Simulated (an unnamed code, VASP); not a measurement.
**Ti3H: VASP beside the unnamed code**

INCAR

```
  PREC = Accurate
  ENCUT = 520
  EDIFF = 1E-6
  ISMEAR = 0
  SIGMA = 0.1
  LREAL = False
  LASPH = True
  NELM = 100
  ALGO = Normal
  ISIF = 2
  LWAVE = False
  LCHARG = True
  LDIPOL = True
  IDIPOL = 3
  DIPOL = 0.5 0.5 0.318
  GGA = PE
  LELF = True
  LVHAR = True
  LVACPOTAV = True
  NBANDS = 47
```

File KPOINTS:

```
Automatic mesh
0
Gamma
  6 6 1
```

The input POSCAR:

```
Ti3H
1.0
    4.6037402166      0.0000000000      0.0000000000
   -2.3018701083      3.9869559800      0.0000000000
    0.0000000000      0.0000000000     22.4968207969
Ti H
6 2
Direct
    0.6666666667      0.3333333333      0.1778029010
    0.3333333333      0.6666666667      0.2195747826
    0.0000000000      0.0000000000      0.2613466643
    0.6666666667      0.3333333333      0.2980472831
    0.3333333333      0.6666666667      0.3304570154
    0.0000000000      0.0000000000      0.3776898467
    0.2757079166      0.7242920834      0.4403653692
    0.3909587501      0.6090412499      0.4403653692
```

Input for the unnamed code:

```yaml
crystal:
  lattice:
    - [4.6037402166, 0.0, 0.0]
    - [-2.3018701083, 3.98695598, 0.0]
    - [0.0, 0.0, 22.4968207969]
  atoms:
    - { symbol: Ti, position: [0.6666666667, 0.3333333333, 0.177802901] }
    - { symbol: Ti, position: [0.3333333333, 0.6666666667, 0.2195747826] }
    - { symbol: Ti, position: [0.0, 0.0, 0.2613466643] }
    - { symbol: Ti, position: [0.6666666667, 0.3333333333, 0.2980472831] }
    - { symbol: Ti, position: [0.3333333333, 0.6666666667, 0.3304570154] }
    - { symbol: Ti, position: [0.0, 0.0, 0.3776898467] }
    - { symbol: H, position: [0.2757079166, 0.7242920834, 0.4403653692] }
    - { symbol: H, position: [0.3909587501, 0.6090412499, 0.4403653692] }
basis:
  ecutwfc: 420
kpoints:
  mp_grid: { grid: [6, 6, 1] }
hamiltonian:
  xc: pbe
  pseudopotentials: { kind: paw, paw: { folder: soft_1 } }
scf:
  occupations: { method: gaussian, width: 0.1 }
output:
  forces: true
  eigenvalues: true
efield:
  axis: 3
  dipole_correction: true
  ramp_width: 0.04
```

Alike in both runs: task single point; functional PBE; k mesh 6 × 6 × 1; occupations gaussian, width 0.1 eV; no spin polarisation.

|  | VASP | unnamed code |
| --- | --- | --- |
| version | VASP 6.6.1 | unnamed code |
| potentials or method | VASP PAW PBE potentials, release 64 (Ti_sv, H) | scalar-relativistic, plane waves, PAW |
| plane-wave cutoff (eV) | 520 | 420 |
| valence electrons in the cell | 74 | 74 |

The unnamed code gave:

```
gap on the k mesh at the Fermi level (eV)  : none
rms of the force components (eV/Å)         : 0.516
work function, face that differs most (eV) : 3.08
```

Question: Estimate VASP's values.

Answer: gap on the k mesh at the Fermi level (eV): none; rms of the force components (eV/Å): 0.517; work function, face that differs most (eV): 3.09.

Atom by atom the forces differ by 0.006 eV/Å (rms over components). A gap of «none» marks a metal or a gap that the smearing closes.

Cost of the runs:

- unnamed code: 33 s of wall time on 1 thread of an Intel Xeon Platinum 8488C (Sapphire Rapids), started by `dft run input.yaml --threads 1 --pin off --max-ram 3072MiB --backend cpu --events-out ev --progress --plain --runs-dir out`.

Each run was timed once on a host shared with other jobs, which can slow it. A time includes anything else that the run computed. The unnamed code was a development build.
